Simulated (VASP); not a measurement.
# Ba2Al (Fm-3m) in VASP: notebook

The runs below take Ba2Al through single point, relaxation of cell and atoms, with PBE.

Everything below comes from runs of VASP 6.6.1. Logs are shortened: lines on timing, memory, paths and dates and some standing lists are left out, and cuts for length are marked.

**1. The cell of the first run**

It takes space group Fm-3m (No. 225, cubic). Conventional cell: a = 8.320 Å, b = 8.320 Å, c = 8.320 Å, α = 90.00°, β = 90.00°, γ = 90.00°. Ba (site symmetry -43m) has 4 Al at 3.60 Å and 6 Ba at 4.16 Å within 4.7 Å. Within 4.7 Å of Al (site symmetry m-3m) lie 8 Ba at 3.60 Å.

**2. Single point, PBE**

The input, INCAR:

```
SYSTEM = Ba2Al
PREC     = Accurate       ! precision mode
ENCUT    = 520            ! plane-wave cutoff, eV
EDIFF    = 1E-7           ! SCF threshold, eV
ISMEAR   = 0              ! smearing method
SIGMA    = 0.1            ! smearing width, eV
LREAL    = .FALSE.        ! projectors in reciprocal space
LASPH    = .TRUE.         ! aspherical terms in the spheres
NELM     = 80             ! most SCF steps
ALGO     = Normal         ! electronic algorithm
ISIF     = 2              ! what is computed and relaxed
LWAVE    = .FALSE.        ! write WAVECAR
LCHARG   = .FALSE.        ! write CHGCAR
GGA      = PE             ! functional
NBANDS   = 18             ! bands
```

The input, KPOINTS:

```
Automatic mesh
0
G
  10 10 10
  0 0 0
```

The input, POSCAR:

```
Ba2Al
1.0
    0.0000000000      4.1597649495      4.1597649495
    4.1597649495      0.0000000000      4.1597649495
    4.1597649495      4.1597649495      0.0000000000
Ba Al
2 1
Direct
    0.2500000000      0.2500000000      0.2500000000
    0.7500000000      0.7500000000      0.7500000000
    0.0000000000      0.0000000000      0.0000000000
```

Potentials or basis: VASP PAW PBE potentials, release 64 (Ba_sv, Al).

The run is started by

```bash
$ cat potpaw_PBE.64/Ba_sv/POTCAR potpaw_PBE.64/Al/POTCAR > POTCAR
$ mpirun -np 1 vasp_std > vasp.out
```

OUTCAR:

```text
SYSTEM = Ba2Al
   PREC = Accurate
   ENCUT = 520
   EDIFF = 1E-7
   ISMEAR = 0
   LREAL = .FALSE.
   LASPH = .TRUE.
   NELM = 80
   ISIF = 2
   GGA = PE

 ion  position               nearest neighbor table
   1  0.250  0.250  0.250-   3 3.60   3 3.60   3 3.60   3 3.60   2 4.16   2 4.16   2 4.16   2 4.16
                             2 4.16   2 4.16
   2  0.750  0.750  0.750-   3 3.60   3 3.60   3 3.60   3 3.60   1 4.16   1 4.16   1 4.16   1 4.16
                             1 4.16   1 4.16
   3  0.000  0.000  0.000-   2 3.60   2 3.60   2 3.60   1 3.60   1 3.60   1 3.60   2 3.60   1 3.60

  LATTYP: Found a face centered cubic cell.
 ALAT       =     8.3195298990

  Lattice vectors:

 A1 = (   0.0000000000,   4.1597649495,   4.1597649495)
 A2 = (   4.1597649495,   0.0000000000,   4.1597649495)
 A3 = (   4.1597649495,   4.1597649495,   0.0000000000)

Analysis of symmetry for initial positions (statically):
=====================================================================
 Subroutine PRICEL returns:
 Original cell was already a primitive cell.

 Routine SETGRP: Setting up the symmetry group for a
 face centered cubic supercell.

 Subroutine GETGRP returns: Found 48 space group operations
 (whereof 48 operations were pure point group operations)
 out of a pool of 48 trial point group operations.

The static configuration has the point symmetry O_h .

Analysis of symmetry for dynamics (positions and initial velocities):
=====================================================================
 Subroutine PRICEL returns:
 Original cell was already a primitive cell.

 Routine SETGRP: Setting up the symmetry group for a
 face centered cubic supercell.

 Subroutine GETGRP returns: Found 48 space group operations
 (whereof 48 operations were pure point group operations)
 out of a pool of 48 trial point group operations.

The dynamic configuration has the point symmetry O_h .

 Subroutine INISYM returns: Found 48 space group operations
 (whereof 48 operations are pure point group operations),
 and found     1 'primitive' translations

----------------------------------------------------------------------------------------

                                     Primitive cell

  volume of cell :     143.9582

  direct lattice vectors                    reciprocal lattice vectors
     0.000000000  4.159764950  4.159764950    -0.120199099  0.120199099  0.120199099
     4.159764950  0.000000000  4.159764950     0.120199099 -0.120199099  0.120199099
     4.159764950  4.159764950  0.000000000     0.120199099  0.120199099 -0.120199099

  length of vectors
     5.882796008  5.882796008  5.882796008     0.208190947  0.208190947  0.208190947

  position of ions in fractional coordinates (direct lattice)
     0.250000000  0.250000000  0.250000000
     0.750000000  0.750000000  0.750000000
     0.000000000  0.000000000  0.000000000

  ion indices of the primitive-cell ions
   primitive index   ion index
                 1           1
                 2           2
                 3           3

----------------------------------------------------------------------------------------

 KPOINTS: Automatic mesh

Automatic generation of k-mesh.
 Grid dimensions read from file:
 generate k-points for:   10   10   10

 Generating k-lattice:

  Cartesian coordinates                     Fractional coordinates (reciprocal lattice)
    -0.012019910  0.012019910  0.012019910     0.100000000  0.000000000  0.000000000
     0.012019910 -0.012019910  0.012019910     0.000000000  0.100000000  0.000000000
     0.012019910  0.012019910 -0.012019910     0.000000000  0.000000000  0.100000000

  Length of vectors
     0.020819095  0.020819095  0.020819095

  Shift w.r.t. Gamma in fractional coordinates (k-lattice)
     0.000000000  0.000000000  0.000000000

 Subroutine IBZKPT returns following result:
 ===========================================

 Found     47 irreducible k-points:

 Following reciprocal coordinates:
            Coordinates               Weight
  0.000000  0.000000  0.000000      1.000000
  0.100000  0.000000  0.000000      8.000000
  0.200000  0.000000  0.000000      8.000000
  0.300000  0.000000  0.000000      8.000000
  0.400000  0.000000  0.000000      8.000000
  0.500000  0.000000  0.000000      4.000000
[... 16 lines left out ...]
  0.300000  0.300000  0.000000      6.000000
  0.400000  0.300000  0.000000     24.000000
 [... further k-points ...]
   k-points           NKPTS =     47   k-points in BZ     NKDIM =     47   number of bands    NBANDS=     18
   number of dos      NEDOS =    301   number of ions     NIONS =      3
   total plane-waves  NPLWV = 110592
   dimension x,y,z NGX =    48 NGY =   48 NGZ =   48
   dimension x,y,z NGXF=    96 NGYF=   96 NGZF=   96
   ions per type =               2   1
   NGX,Y,Z   is equivalent  to a cutoff of  13.56, 13.56, 13.56 a.u.
   NGXF,Y,Z  is equivalent  to a cutoff of  27.13, 27.13, 27.13 a.u.
 SYSTEM =  Ba2Al
   PREC   = accura    normal or accurate (medium, high low for compatibility)
   ISTART =      0    job   : 0-new  1-cont  2-samecut
   ICHARG =      2    charge: 1-file 2-atom 10-const
   ISPIN  =      1    spin polarized calculation?
   LNONCOLLINEAR =      F non collinear calculations
   LSORBIT =      F    spin-orbit coupling
   LASPH  =      T    aspherical Exc in radial PAW
   ENCUT  =  520.0 eV  38.22 Ry    6.18 a.u.  10.94 10.94 10.94*2*pi/ulx,y,z
   NELM   =     80;   NELMIN=  2; NELMDL= -5     # of ELM steps
   EDIFF  = 0.1E-06   stopping-criterion for ELM
   LREAL  =      F    real-space projection
   EDIFFG = 0.1E-05   stopping-criterion for IOM
   NSW    =      0    number of steps for IOM
   IBRION =     -1    ionic relax: 0-MD 1-quasi-New 2-CG
   NFREE  =      0    steps in history (QN), initial steepest desc. (CG)
   ISIF   =      2    stress and relaxation
   ISYM   =      2    0-nonsym 1-usesym 2-fastsym
   POTIM  = 0.5000    time-step for ionic-motion
   TEBEG  =    0.0;   TEEND  =   0.0 temperature during run
   PSTRESS=    0.0 pullay stress
   NELECT =      23.0000    total number of electrons
   NUPDOWN=      -1.0000    fix difference up-down
   EMIN   =  10.00;   EMAX   =-10.00  energy-range for DOS
   EFERMI =   0.00;   METHOD = LEGACY
   ISMEAR =     0;   SIGMA  =   0.10  broadening in eV -4-tet -1-fermi 0-gaus
   EFERMI_NEDOS =   21; number of points for ismear=-14 and -15
   IALGO  =     38    algorithm
   IMIX   =      4    mixing-type and parameters
     AMIX     =   0.40;   BMIX     =  1.00
     AMIX_MAG =   1.60;   BMIX_MAG =  1.00
  volume/ion in A,a.u.               =      47.99       323.83
  Fermi-wavevector in a.u.,A,eV,Ry     =   0.888325  1.678691 10.736652  0.789122
  Thomas-Fermi vector in A             =   2.009740
   LORBIT       =      0    0 simple, 1 ext, 2 COOP (PROOUT), +10 PAW based schemes
   GGA     = PE    functional components
   LHFCALC =     F    Hartree Fock is set to
   AEXX    =    0.0000 exact exchange contribution
   IVDW    =     0    specifies the selected vdW correction
   LEPSILON=     F    determine dielectric tensor
   LRPA    =     F    only Hartree local field effects (RPA)
 non-spin polarized calculation
 Gauss-broadening in eV      SIGMA  =   0.10
  energy-cutoff  :      520.00
  volume of cell :      143.96
 maximum number of plane-waves:      3904
 NGX is ok and might be reduce to    48

 number of electron      22.9999999 magnetization

 Free energy of the ion-electron system (eV)
  ---------------------------------------------------
  ext. energy  EPLUGINS =         0.00000000
  ---------------------------------------------------
  free energy    TOTEN  =        -7.49496418 eV

  energy without entropy =       -7.47596640  energy(sigma->0) =       -7.48546529

 E-fermi :   2.0111     XC(G=0):  -7.6593

 val. band max:        1.9761445875   @ k =  -0.4000   0.2000   0.1000
 cond. band min:       2.0314623898   @ k =   0.5000   0.2000   0.0000
 fundamental gap:      0.0553178023
 Fermi energy:         2.0111455259

 k-point     1 :       0.0000    0.0000    0.0000
  band No.  band energies     occupation
      1     -26.5545      2.00000
      2     -26.4567      2.00000
      3     -11.8878      2.00000
      4     -11.8878      2.00000
      5     -11.8878      2.00000
      6     -11.5425      2.00000
[... 10 lines left out ...]
     17       6.3719      0.00000
     18       6.3721      0.00000

 k-point     2 :       0.1000    0.0000    0.0000
  band No.  band energies     occupation
      1     -26.5520      2.00000
      2     -26.4591      2.00000
      3     -11.8827      2.00000
      4     -11.8805      2.00000
      5     -11.8805      2.00000
      6     -11.5558      2.00000
[... 10 lines left out ...]
     17       6.0640      0.00000
     18       6.0640      0.00000

 k-point     3 :       0.2000    0.0000    0.0000
  band No.  band energies     occupation
      1     -26.5449      2.00000
      2     -26.4659      2.00000
      3     -11.8672      2.00000
      4     -11.8588      2.00000
      5     -11.8588      2.00000
      6     -11.5925      2.00000
[... 10 lines left out ...]
     17       5.5479      0.00000
     18       5.5479      0.00000

 k-point     4 :       0.3000    0.0000    0.0000
  band No.  band energies     occupation
      1     -26.5339      2.00000
      2     -26.4765      2.00000
      3     -11.8413      2.00000
      4     -11.8243      2.00000
      5     -11.8243      2.00000
      6     -11.6443      2.00000
[... 375 lines left out ...]
      4     -11.7717      2.00000
      5     -11.7572      2.00000
      6     -11.7137      2.00000
[... 10 lines left out ...]
     17       4.8635      0.00000
     18       5.2477      0.00000

 k-point    23 :       0.3000    0.3000    0.0000
  band No.  band energies     occupation
      1     -26.5325      2.00000
      2     -26.4775      2.00000
      3     -11.9339      2.00000
      4     -11.9339      2.00000
      5     -11.8785      2.00000
      6     -11.6079      2.00000
[... 10 lines left out ...]
     17       4.7032      0.00000
     18       5.3729      0.00000

 k-point    24 :       0.4000    0.3000    0.0000
  band No.  band energies     occupation
      1     -26.5262      2.00000
      2     -26.4835      2.00000
      3     -11.9437      2.00000
      4     -11.9344      2.00000
      5     -11.9341      2.00000
      6     -11.5477      2.00000
[... 10 lines left out ...]
     17       4.5587      0.00000
     18       5.7063      0.00000

 [... further k-points ...]
[... 5 lines left out ...]
  --------------------------------------------------------------------------------------
  -------------------------------------------------------------------------------------
  Total        0.2117870      0.2117870      0.2117870      0.0000000      0.0000000      0.0000000
  in kB        2.3570751      2.3570751      2.3570751      0.0000000      0.0000000      0.0000000
  external PRESSURE =       2.3570751 kB  Pullay stress =       0.0000000 kB

 VOLUME and BASIS-vectors are now :
 -----------------------------------------------------------------------------
  energy-cutoff  :      520.00
  volume of cell :      143.96
      direct lattice vectors                 reciprocal lattice vectors
     0.000000000  4.159764950  4.159764950    -0.120199099  0.120199099  0.120199099
     4.159764950  0.000000000  4.159764950     0.120199099 -0.120199099  0.120199099
     4.159764950  4.159764950  0.000000000     0.120199099  0.120199099 -0.120199099

 POSITION                                       TOTAL-FORCE (eV/Angst)
 -----------------------------------------------------------------------------------
      2.07988      2.07988      2.07988         0.000000      0.000000     -0.000000
      6.23965      6.23965      6.23965        -0.000000     -0.000000     -0.000000
      0.00000      0.00000      0.00000         0.000000      0.000000      0.000000
 -----------------------------------------------------------------------------------
    total drift:                               -0.000000     -0.000000      0.000000

  FREE ENERGIE OF THE ION-ELECTRON SYSTEM (eV)
  ---------------------------------------------------
  free  energy   TOTEN  =        -7.4949641752 eV

  energy  without entropy=       -7.4759663952  energy(sigma->0) =       -7.48546529
```

Wall time 2.3 min (1 thread of Intel Xeon Platinum 8259CL at 2.50GHz (Skylake/Cascade Lake), shared host); peak memory 0.37 GiB.

Results:

```
Free energy            : -7.4950 eV
Pressure               : 0.2 GPa
Band gap on the k mesh : zero (an odd number of electrons rules out a gap without spin polarisation)
```

Caveat: spin-orbit coupling is left out, which moves the levels of the heavy elements.

(Part 1 of 2 ends here.)

The gap in the log of VASP goes by the Fermi energy; the results here count the filled bands.